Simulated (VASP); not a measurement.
Wanted: the native input for a VASP 6.6.1 run.

| Item | Value |
| --- | --- |
| Task | single point |
| Functional | r2SCAN |
| Potentials or basis | VASP PAW PBE potentials, release 64 (Ru_pv, Cl, Br) |
| Cutoff | 520 eV |
| k mesh | 12 × 12 × 1 |
| Occupations | fermi-dirac, width 0.02 eV |
| Spin | no spin polarisation |
| Dipole correction | yes |
| Further INCAR settings | ALGO = Normal; EDIFF = 1e-06; NBANDS = 21 |

The system is RuBrCl, a slab with vacuum.

```
Ru Cl Br
1.0
     3.66165    0.00000    0.00000
    -1.83082    3.17108    0.00000
     0.00000    0.00000   29.95563
Ru Cl Br
1 1 1
Direct
  0.00000 0.00000 0.30146
  0.33333 0.66667 0.34315
  0.66667 0.33333 0.25672
```

These files were run (other wordings do the same):

POSCAR

```
RuBrCl
1.0
    3.6616484616      0.0000000000      0.0000000000
   -1.8308242308      3.1710805875      0.0000000000
    0.0000000000      0.0000000000     29.9556252544
Ru Cl Br
1 1 1
Direct
    0.0000000000      0.0000000000      0.3014584349
    0.3333333333      0.6666666667      0.3431505136
    0.6666666667      0.3333333333      0.2567242659
```

INCAR.step1

```
ALGO = Normal ; DIPOL = 0.5 0.5 0.300
EDIFF = 1E-4 ; ENCUT = 520
GGA = PE ; IDIPOL = 3
ISMEAR = -1 ; LASPH = T
LCHARG = F ; LDIPOL = T
LREAL = F ; LWAVE = T
NBANDS = 21 ; NELM = 60
PREC = Accurate ; SIGMA = 0.02
```

INCAR.step2

```
ALGO = Normal ; DIPOL = 0.5 0.5 0.300
EDIFF = 1E-6 ; ENCUT = 520
IDIPOL = 3 ; ISIF = 2
ISMEAR = -1 ; ISTART = 1
LASPH = T ; LCHARG = F
LDIPOL = T ; LMIXTAU = T
LREAL = F ; LWAVE = F
METAGGA = R2SCAN ; NBANDS = 21
NELM = 60 ; PREC = Accurate
SIGMA = 0.02
```

KPOINTS

```
k-points
0
Gamma
  12 12 1
```

Potentials or basis: VASP PAW PBE potentials, release 64 (Ru_pv, Cl, Br).

Launch:

```console
$ cat potpaw_PBE.64/Ru_pv/POTCAR potpaw_PBE.64/Cl/POTCAR potpaw_PBE.64/Br/POTCAR > POTCAR
$ cp INCAR.step1 INCAR
$ mpirun -np 1 vasp_std > vasp.out
$ cp INCAR.step2 INCAR
$ mpirun -np 1 vasp_std > vasp.out
```

It gave:

```json
{
 "Largest force": "0.026 eV/Å",
 "Band gap on the k mesh": "1.62 eV"
}
```

Caveat: the PAW data sets were made with another functional, which shifts forces and pressure a little.

It took 18 min on 1 thread of Oxide Virtual Turin-like Processor (shared host), peak memory 0.52 GiB.
